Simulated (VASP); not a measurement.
Input of a VASP 6.6.1 run:

File INCAR:

```
SYSTEM = Sn3H2
ALGO = Normal ; EDIFF = 1E-6
EDIFFG = -0.04 ; ENCUT = 600
GGA = PE ; IBRION = 2
ISIF = 3 ; ISMEAR = 0
LASPH = .True. ; LCHARG = .False.
LREAL = .False. ; LWAVE = .False.
NELM = 60 ; NSW = 90
PREC = Accurate ; SIGMA = 0.1
```

Contents of KPOINTS:

```
k-points
0
Gamma
  3 3 3
  0 0 0
```

POSCAR

```
Sn3H2
1.0
    3.0665626032      1.7704807444      5.5816044455
   -3.0665626032      1.7704807444      5.5816044455
    0.0000000000     -3.5409614890      5.5816044455
Sn H
6 4
Direct
    0.0562500000      0.4437500000      0.7500000000
    0.7500000000      0.0562500000      0.4437500000
    0.4437500000      0.7500000000      0.0562500000
    0.9437500000      0.5562500000      0.2500000000
    0.2500000000      0.9437500000      0.5562500000
    0.5562500000      0.2500000000      0.9437500000
    0.8521800000      0.8521800000      0.8521800000
    0.6478200000      0.6478200000      0.6478200000
    0.1478200000      0.1478200000      0.1478200000
    0.3521800000      0.3521800000      0.3521800000
```

Potentials or basis: VASP PAW PBE potentials, release 64 (Sn_d, H).

Run with:

```sh
$ cat potpaw_PBE.64/Sn_d/POTCAR potpaw_PBE.64/H/POTCAR > POTCAR
$ mpirun -np 1 vasp_std > vasp.out
```

(1) Predict the band gap on the k mesh.

(2) Estimate the relaxed cell.

(3) What does it give for the space group after relaxing (to 0.1 Å)?

Results:

(1) zero (bands 44 and 45 overlap by 1.99 eV).

(2) a = 6.248 Å, b = 6.248 Å, c = 6.248 Å, α = 67.03°, β = 67.03°, γ = 67.03°.

(3) R-3c (No. 167).

Caveat: the k points lie up to 0.38 Å⁻¹ apart in the final cell, too coarse for converged energies and pressures of a metal; spin-orbit coupling is left out, which moves the levels of the heavy elements.

Cost: the PBE cell relaxation behind this (10 atoms in its input) took 54 min of wall time on one MPI rank of Intel Xeon Platinum 8259CL (Skylake/Cascade Lake). The host was shared with other jobs.
